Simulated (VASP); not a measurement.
# Ru (P6_3/mmc) in VASP: notebook

Runs on Ru. Level: r2SCAN+rVV10. Tasks: single point.

Everything below comes from runs of VASP 6.6.1. Logs are shortened: lines on timing, memory, paths and dates and some standing lists are left out, and cuts for length are marked.

## 1. The cell of the first run

The structure is hexagonal, space group P6_3/mmc (No. 194). Conventional cell: a = 2.690 Å, b = 2.690 Å, c = 4.250 Å, α = 90.00°, β = 90.00°, γ = 120.00°. Ru (site symmetry -6m2) has 12 Ru at 2.63 to 2.69 Å within 3.5 Å.

## 2. Single point, r2SCAN+rVV10

File POSCAR:

```
Ru
1.0
    2.6900000000      0.0000000000      0.0000000000
   -1.3450000000      2.3296083000      0.0000000000
    0.0000000000      0.0000000000      4.2500000000
Ru
2
Direct
    0.3333333000      0.6666667000      0.2500000000
    0.6666667000      0.3333333000      0.7500000000
```

File INCAR.step1:

```
PREC = Accurate ; ENCUT = 550
ISMEAR = 0 ; SIGMA = 0.1
LREAL = F ; LASPH = T
NELM = 120 ; NBANDS = 21
GGA = PE ; ALGO = Normal
EDIFF = 1E-5 ; LWAVE = T
LCHARG = F ; GGA_COMPAT = F
```

File INCAR.step2:

```
PREC = Accurate ; ENCUT = 550
EDIFF = 1E-6 ; ISMEAR = 0
SIGMA = 0.1 ; LREAL = F
LASPH = T ; NELM = 120
ALGO = Normal ; ISIF = 2
LWAVE = F ; LCHARG = T
METAGGA = R2SCAN ; LMIXTAU = T
LUSE_VDW = T ; IVDW_NL = 2
BPARAM = 11.95 ; CPARAM = 0.0093
LELF = T ; LVHAR = T
NBANDS = 21 ; ISTART = 1
GGA_COMPAT = F
```

File KPOINTS:

```
Automatic mesh
0
Gamma
  9 9 4
```

Potentials or basis: VASP PAW PBE potentials, release 64 (Ru_pv).

Started as:

```sh
$ cat potpaw_PBE.64/Ru_pv/POTCAR > POTCAR
$ cp INCAR.step1 INCAR
$ mpirun -np 1 vasp_std > vasp.out
$ cp INCAR.step2 INCAR
$ mpirun -np 1 vasp_std > vasp.out
```

OUTCAR:

```text
PREC = Accurate
   ENCUT = 550
   EDIFF = 1E-6
   ISMEAR = 0
   LREAL = F
   LASPH = T
   NELM = 120
   ISIF = 2
   METAGGA = R2SCAN
   IVDW_NL = 2
   BPARAM = 11.95
   ISTART = 1

 ion  position               nearest neighbor table
   1  0.333  0.667  0.250-   2 2.63   2 2.63   2 2.63   2 2.63   2 2.63   2 2.63
   2  0.667  0.333  0.750-   1 2.63   1 2.63   1 2.63   1 2.63   1 2.63   1 2.63

  LATTYP: Found a hexagonal cell.
 ALAT       =     2.6900000000
 C/A-ratio  =     1.5799256506

  Lattice vectors:

 A1 = (   2.6900000000,   0.0000000000,   0.0000000000)
 A2 = (  -1.3450000000,   2.3296083000,   0.0000000000)
 A3 = (   0.0000000000,   0.0000000000,   4.2500000000)

Analysis of symmetry for initial positions (statically):
=====================================================================
 Subroutine PRICEL returns:
 Original cell was already a primitive cell.

 Routine SETGRP: Setting up the symmetry group for a
 hexagonal supercell.

 Subroutine GETGRP returns: Found 24 space group operations
 (whereof 12 operations were pure point group operations)
 out of a pool of 24 trial point group operations.

The static configuration has the point symmetry D_3d.
 The point group associated with its full space group is D_6h.

Analysis of symmetry for dynamics (positions and initial velocities):
=====================================================================
 Subroutine PRICEL returns:
 Original cell was already a primitive cell.

 Routine SETGRP: Setting up the symmetry group for a
 hexagonal supercell.

 Subroutine GETGRP returns: Found 24 space group operations
 (whereof 12 operations were pure point group operations)
 out of a pool of 24 trial point group operations.

The dynamic configuration has the point symmetry D_3d.
 The point group associated with its full space group is D_6h.

 Subroutine INISYM returns: Found 24 space group operations
 (whereof 12 operations are pure point group operations),
 and found     1 'primitive' translations

----------------------------------------------------------------------------------------

                                     Primitive cell

  volume of cell :      26.6332

  direct lattice vectors                    reciprocal lattice vectors
     2.690000000  0.000000000  0.000000000     0.371747212  0.214628356  0.000000000
    -1.345000000  2.329608300  0.000000000     0.000000000  0.429256712  0.000000000
     0.000000000  0.000000000  4.250000000     0.000000000  0.000000000  0.235294118

  length of vectors
     2.690000000  2.689999969  4.250000000     0.429256707  0.429256712  0.235294118

  position of ions in fractional coordinates (direct lattice)
     0.333333300  0.666666700  0.250000000
     0.666666700  0.333333300  0.750000000

  ion indices of the primitive-cell ions
   primitive index   ion index
                 1           1
                 2           2

----------------------------------------------------------------------------------------

 KPOINTS: Automatic mesh

Automatic generation of k-mesh.
 Grid dimensions read from file:
 generate k-points for:    9    9    4

 Generating k-lattice:

  Cartesian coordinates                     Fractional coordinates (reciprocal lattice)
     0.041305246  0.023847595  0.000000000     0.111111111 -0.000000000  0.000000000
     0.000000000  0.047695190  0.000000000     0.000000000  0.111111111  0.000000000
     0.000000000  0.000000000  0.058823529     0.000000000  0.000000000  0.250000000

  Length of vectors
     0.047695190  0.047695190  0.058823529

  Shift w.r.t. Gamma in fractional coordinates (k-lattice)
     0.000000000  0.000000000  0.000000000

 Subroutine IBZKPT returns following result:
 ===========================================

 Found     36 irreducible k-points:

 Following reciprocal coordinates:
            Coordinates               Weight
  0.000000  0.000000  0.000000      1.000000
  0.111111 -0.000000  0.000000      6.000000
  0.222222 -0.000000  0.000000      6.000000
  0.333333 -0.000000  0.000000      6.000000
  0.444444 -0.000000  0.000000      6.000000
  0.111111  0.111111  0.000000      6.000000
[... 16 lines left out ...]
  0.333333  0.222222  0.250000     24.000000
  0.333333  0.333333  0.250000      4.000000
 [... further k-points ...]
   k-points           NKPTS =     36   k-points in BZ     NKDIM =     36   number of bands    NBANDS=     21
   number of dos      NEDOS =    301   number of ions     NIONS =      2
   total plane-waves  NPLWV =  20736
   dimension x,y,z NGX =    24 NGY =   24 NGZ =   36
   dimension x,y,z NGXF=    48 NGYF=   48 NGZF=   72
   ions per type =               2
   NGX,Y,Z   is equivalent  to a cutoff of  14.83, 14.83, 14.08 a.u.
   NGXF,Y,Z  is equivalent  to a cutoff of  29.66, 29.66, 28.16 a.u.
 SYSTEM =  unknown system
   PREC   = accura    normal or accurate (medium, high low for compatibility)
   ISTART =      1    job   : 0-new  1-cont  2-samecut
   ICHARG =      0    charge: 1-file 2-atom 10-const
   ISPIN  =      1    spin polarized calculation?
   LNONCOLLINEAR =      F non collinear calculations
   LSORBIT =      F    spin-orbit coupling
   LASPH  =      T    aspherical Exc in radial PAW
   ENCUT  =  550.0 eV  40.42 Ry    6.36 a.u.   5.14  5.14  8.13*2*pi/ulx,y,z
   NELM   =    120;   NELMIN=  2; NELMDL=  0     # of ELM steps
   EDIFF  = 0.1E-05   stopping-criterion for ELM
   LREAL  =      F    real-space projection
   EDIFFG = 0.1E-04   stopping-criterion for IOM
   NSW    =      0    number of steps for IOM
   IBRION =     -1    ionic relax: 0-MD 1-quasi-New 2-CG
   NFREE  =      0    steps in history (QN), initial steepest desc. (CG)
   ISIF   =      2    stress and relaxation
   ISYM   =      2    0-nonsym 1-usesym 2-fastsym
   POTIM  = 0.5000    time-step for ionic-motion
   TEBEG  =    0.0;   TEEND  =   0.0 temperature during run
   PSTRESS=    0.0 pullay stress
   NELECT =      28.0000    total number of electrons
   NUPDOWN=      -1.0000    fix difference up-down
   EMIN   =  10.00;   EMAX   =-10.00  energy-range for DOS
   EFERMI =   0.00;   METHOD = LEGACY
   ISMEAR =     0;   SIGMA  =   0.10  broadening in eV -4-tet -1-fermi 0-gaus
   EFERMI_NEDOS =   21; number of points for ismear=-14 and -15
   IALGO  =     38    algorithm
   IMIX   =      4    mixing-type and parameters
     AMIX     =   0.40;   BMIX     =  1.00
     AMIX_MAG =   1.60;   BMIX_MAG =  1.00
  volume/ion in A,a.u.               =      13.32        89.87
  Fermi-wavevector in a.u.,A,eV,Ry     =   1.664637  3.145707 37.701953  2.771015
  Thomas-Fermi vector in A             =   2.751146
   LORBIT       =      0    0 simple, 1 ext, 2 COOP (PROOUT), +10 PAW based schemes
   METAGGA = R2SCAN    functional components
   LHFCALC =     F    Hartree Fock is set to
   AEXX    =    0.0000 exact exchange contribution
   IVDW_NL    =     2    kernel type
   BPARAM     =11.9500
   IVDW    =     0    specifies the selected vdW correction
   LEPSILON=     F    determine dielectric tensor
   LRPA    =     F    only Hartree local field effects (RPA)
 non-spin polarized calculation
 Gauss-broadening in eV      SIGMA  =   0.10
  energy-cutoff  :      550.00
  volume of cell :       26.63
 maximum number of plane-waves:       796
 NGX is ok and might be reduce to    24

 number of electron      27.9999996 magnetization

 Free energy of the ion-electron system (eV)
  ---------------------------------------------------
  ext. energy  EPLUGINS =         0.00000000
  ---------------------------------------------------
  free energy    TOTEN  =       -50.36870797 eV

  energy without entropy =      -50.35804717  energy(sigma->0) =      -50.36337757

 E-fermi :  13.2657     XC(G=0): -15.5729

 val. band max:       13.2628073634   @ k =   0.3333   0.3333   0.2500
 cond. band min:      13.2794213734   @ k =   0.3333  -0.0000   0.0000
 fundamental gap:      0.0166140100
 Fermi energy:        13.2656627908

 k-point     1 :       0.0000    0.0000    0.0000
  band No.  band energies     occupation
      1     -32.0984      2.00000
      2     -31.0137      2.00000
      3     -31.0137      2.00000
      4     -30.8179      2.00000
      5     -30.8179      2.00000
      6     -30.7797      2.00000
[... 13 lines left out ...]
     20      21.4682      0.00000
     21      24.1710      0.00000

 k-point     2 :       0.1111   -0.0000    0.0000
  band No.  band energies     occupation
      1     -32.0506      2.00000
      2     -31.1143      2.00000
      3     -31.0473      2.00000
      4     -30.9224      2.00000
      5     -30.8316      2.00000
      6     -30.8023      2.00000
[... 13 lines left out ...]
     20      21.4682      0.00000
     21      24.0914      0.00000

 k-point     3 :       0.2222   -0.0000    0.0000
  band No.  band energies     occupation
      1     -31.9183      2.00000
      2     -31.3689      2.00000
      3     -31.1777      2.00000
      4     -31.1283      2.00000
      5     -30.8700      2.00000
      6     -30.8695      2.00000
[... 13 lines left out ...]
     20      21.4682      0.00000
     21      23.8482      0.00000

 k-point     4 :       0.3333   -0.0000    0.0000
  band No.  band energies     occupation
      1     -31.7361      2.00000
      2     -31.6579      2.00000
      3     -31.4530      2.00000
      4     -31.2157      2.00000
      5     -30.9785      2.00000
      6     -30.9162      2.00000
[... 13 lines left out ...]
     20      23.1313      0.00000
     21      23.4744      0.00000

 k-point     5 :       0.4444   -0.0000    0.0000
  band No.  band energies     occupation
      1     -31.8454      2.00000
      2     -31.6256      2.00000
      3     -31.5726      2.00000
      4     -31.2707      2.00000
      5     -31.0935      2.00000
      6     -30.9479      2.00000
[... 13 lines left out ...]
     20      21.4682      0.00000
     21      24.7214      0.00000
[... 382 lines left out ...]
     20      21.4681      0.00000
     21      24.7475      0.00000

 k-point    22 :       0.2222    0.2222    0.2500
  band No.  band energies     occupation
      1     -31.8029      2.00000
      2     -31.6830      2.00000
      3     -31.3354      2.00000
      4     -31.3244      2.00000
      5     -31.1108      2.00000
      6     -30.9767      2.00000
[... 13 lines left out ...]
     20      21.4682      0.00000
     21      25.8763      0.00000

 k-point    23 :       0.3333    0.2222    0.2500
  band No.  band energies     occupation
      1     -31.8273      2.00000
      2     -31.7252      2.00000
      3     -31.4951      2.00000
      4     -31.2774      2.00000
      5     -31.1790      2.00000
      6     -31.0364      2.00000
[... 13 lines left out ...]
     20      21.4682      0.00000
     21      24.3745      0.00000

 k-point    24 :       0.3333    0.3333    0.2500
  band No.  band energies     occupation
      1     -31.7069      2.00000
      2     -31.7069      2.00000
      3     -31.6537      2.00000
      4     -31.3550      2.00000
      5     -31.1145      2.00000
      6     -31.1145      2.00000
[... 13 lines left out ...]
     20      21.4695      0.00000
     21      22.0403      0.00000

 [... further k-points ...]

------------------------ aborting loop because EDIFF is reached ----------------------------------------

  FORCE on cell =-STRESS in cart. coord.  units (eV):
  Direction    XX          YY          ZZ          XY          YZ          ZX
  --------------------------------------------------------------------------------------
  -------------------------------------------------------------------------------------
  Total        0.8041682      0.8041681      0.4807956      0.0000000      0.0000000     -0.0000000
  in kB       48.3763775     48.3763760     28.9232424      0.0000000      0.0000000     -0.0000000
  external PRESSURE =      41.8919986 kB  Pullay stress =       0.0000000 kB

 VOLUME and BASIS-vectors are now :
 -----------------------------------------------------------------------------
  energy-cutoff  :      550.00
  volume of cell :       26.63
      direct lattice vectors                 reciprocal lattice vectors
     2.690000000  0.000000000  0.000000000     0.371747212  0.214628356  0.000000000
    -1.345000000  2.329608300  0.000000000     0.000000000  0.429256712  0.000000000
     0.000000000  0.000000000  4.250000000     0.000000000  0.000000000  0.235294118

 POSITION                                       TOTAL-FORCE (eV/Angst)
 -----------------------------------------------------------------------------------
     -0.00000      1.55307      1.06250         0.000000     -0.000000      0.000000
      1.34500      0.77654      3.18750        -0.000000      0.000000      0.000000
 -----------------------------------------------------------------------------------
    total drift:                               -0.000043      0.000025     -0.000004

  FREE ENERGIE OF THE ION-ELECTRON SYSTEM (eV)
  ---------------------------------------------------
  free  energy   TOTEN  =       -50.3687079746 eV

  energy  without entropy=      -50.3580471692  energy(sigma->0) =      -50.36337757
```

It took 3.2 min on 1 thread of Intel Xeon (Emerald Rapids), shared host; peak memory 0.26 GiB.

Results:

* Free energy: -50.3687 eV
* Pressure: 4.2 GPa
* Band gap on the k mesh: zero (bands 14 and 15 overlap by 3.26 eV)

Caveat: the k points lie up to 0.37 Å⁻¹ apart, too coarse for converged energies and pressures of a metal; the PAW data sets were made with another functional, which shifts forces and pressure a little.

## 3. Single point, r2SCAN+rVV10

This run uses another cell than the first one, of 13.40 Å³/atom.

File POSCAR:

```
Ru
1.0
    2.6961524711      0.0000000000      0.0000000000
   -1.3480762356      2.3349365325      0.0000000000
    0.0000000000      0.0000000000      4.2585107583
Ru
2
Direct
    0.3333333333      0.6666666667      0.2500000000
    0.6666666667      0.3333333333      0.7500000000
```

File INCAR.step1:

```
PREC = Accurate
ENCUT = 550
ISMEAR = 0
SIGMA = 0.1
LREAL = F
LASPH = T
NELM = 120
NBANDS = 21
GGA = PE
ALGO = Normal
EDIFF = 1E-5
LWAVE = T
LCHARG = F
GGA_COMPAT = F
```

File INCAR.step2:

```
PREC = Accurate
ENCUT = 550
EDIFF = 1E-6
ISMEAR = 0
SIGMA = 0.1
LREAL = F
LASPH = T
NELM = 120
ALGO = Normal
ISIF = 2
LWAVE = F
LCHARG = F
METAGGA = R2SCAN
LMIXTAU = T
LUSE_VDW = T
IVDW_NL = 2
BPARAM = 11.95
CPARAM = 0.0093
NBANDS = 21
ISTART = 1
GGA_COMPAT = F
```

File KPOINTS:

```
regular mesh
0
Gamma
  18 18 10
```

Potentials or basis: VASP PAW PBE potentials, release 64 (Ru_pv).

Started as:

```sh
$ cat potpaw_PBE.64/Ru_pv/POTCAR > POTCAR
$ cp INCAR.step1 INCAR
$ mpirun -np 1 vasp_std > vasp.out
$ cp INCAR.step2 INCAR
$ mpirun -np 1 vasp_std > vasp.out
```

It took 9.5 min on 1 thread of Intel Xeon (Emerald Rapids), shared host; peak memory 0.33 GiB.

Results (log left out):

| Quantity | Value |
| --- | --- |
| Free energy | -50.3827 eV |
| Pressure | 1.6 GPa |
| Band gap on the k mesh | zero (bands 14 and 15 overlap by 3.32 eV) |

Stress tensor (GPa, compression positive):
```
1.54 0.00 0.00
0.00 1.54 0.00
0.00 0.00 1.68
```

Levels at points of the mesh, in eV from the Fermi level:
```csv
k point,band 11,band 12,band 13,band 14,band 15,band 16,band 17,band 18
"(0.00, 0.00, 0.00)",-2.54,-2.02,-2.02,-1.49,-1.49,1.27,1.27,1.37
"(0.50, 0.00, 0.00)",-2.20,-1.91,-1.59,1.52,1.96,2.05,4.31,6.50
"(0.00, 0.00, 0.50)",-2.94,-2.94,-2.86,-2.86,0.59,0.59,0.59,0.59
"(0.50, 0.00, 0.50)",-1.13,-1.13,0.47,0.47,1.79,1.79,3.59,3.59
```

Caveat: the PAW data sets were made with another functional, which shifts forces and pressure a little.
